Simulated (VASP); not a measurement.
Write the native input for VASP 6.6.1 that does the following.

```yaml
Task: single point
Functional: PBE
Potentials_or_basis: VASP PAW PBE potentials, release 64 (Ho_3, Au, F), 4f in core
Cutoff: 600 eV
k_mesh: 3 × 3 × 3
Occupations: gaussian, width 0.15 eV
Spin: no spin polarisation
Dipole_correction: no
Mended: yes
Further_INCAR_settings: ALGO = Normal; EDIFF = 1e-06; NBANDS = 33
```

The structure of HoAuF4 lies in POSCAR:

```
HoAuF4
1.0
   -3.1080947434      3.1080947434      2.9599840886
    3.1080947434     -3.1080947434      2.9599840886
    3.1080947434      3.1080947434     -2.9599840886
Ho Au F
1 1 4
Direct
    0.5000000000      0.5000000000      0.0000000000
    0.0000000000      0.0000000000      0.0000000000
    0.0000000000      0.3308742427      0.3308742427
    0.0000000000      0.6691257573      0.6691257573
    0.3308742427      0.0000000000      0.3308742427
    0.6691257573      0.0000000000      0.6691257573
```

The cell was built from a structure type or drawn by symmetry, and may not be a known phase.

One way to write it, as run:

INCAR

```
SYSTEM = HoAuF4
PREC     = Accurate       ! precision mode
ENCUT    = 600            ! plane-wave cutoff, eV
EDIFF    = 1E-6           ! SCF threshold, eV
ISMEAR   = 0              ! smearing method
SIGMA    = 0.15           ! smearing width, eV
LREAL    = .FALSE.        ! projectors in reciprocal space
LASPH    = .TRUE.         ! aspherical terms in the spheres
NELM     = 200            ! most SCF steps
ALGO     = Normal         ! electronic algorithm
ISIF     = 2              ! what is computed and relaxed
LWAVE    = .FALSE.        ! write WAVECAR
LCHARG   = .TRUE.         ! write CHGCAR
GGA      = PE             ! functional
LELF     = .TRUE.         ! ELF
LVHAR    = .TRUE.       
NBANDS   = 33             ! bands
GGA_COMPAT= .FALSE.      
LMAXMIX  = 6              ! l up to which the mixer works
```

KPOINTS

```
regular mesh
0
G
  3 3 3
  0 0 0
```

Potentials or basis: VASP PAW PBE potentials, release 64 (Ho_3, Au, F), 4f in core.

Command:

```console
$ cat potpaw_PBE.64/Ho_3/POTCAR potpaw_PBE.64/Au/POTCAR potpaw_PBE.64/F/POTCAR > POTCAR
$ mpirun -np 1 vasp_std > vasp.out
```

Results of the run:

| Item | Value |
| --- | --- |
| Pressure | 0.3 GPa |
| Largest force | 0.033 eV/Å |
| Band gap on the k mesh | zero (bands 24 and 25 overlap by 0.91 eV) |

Caveat: the k points lie up to 0.49 Å⁻¹ apart, too coarse for converged energies and pressures of a metal; spin-orbit coupling is left out, which moves the levels of the heavy elements; the 4f electrons are frozen in the core, so they carry no moment and show no levels; the run has no spin polarisation.

It took 64 s on 1 thread of Intel(R) Xeon(R) Platinum 8259CL CPU @ 2.50GHz (Skylake/Cascade Lake) (shared host), peak memory 0.25 GiB.
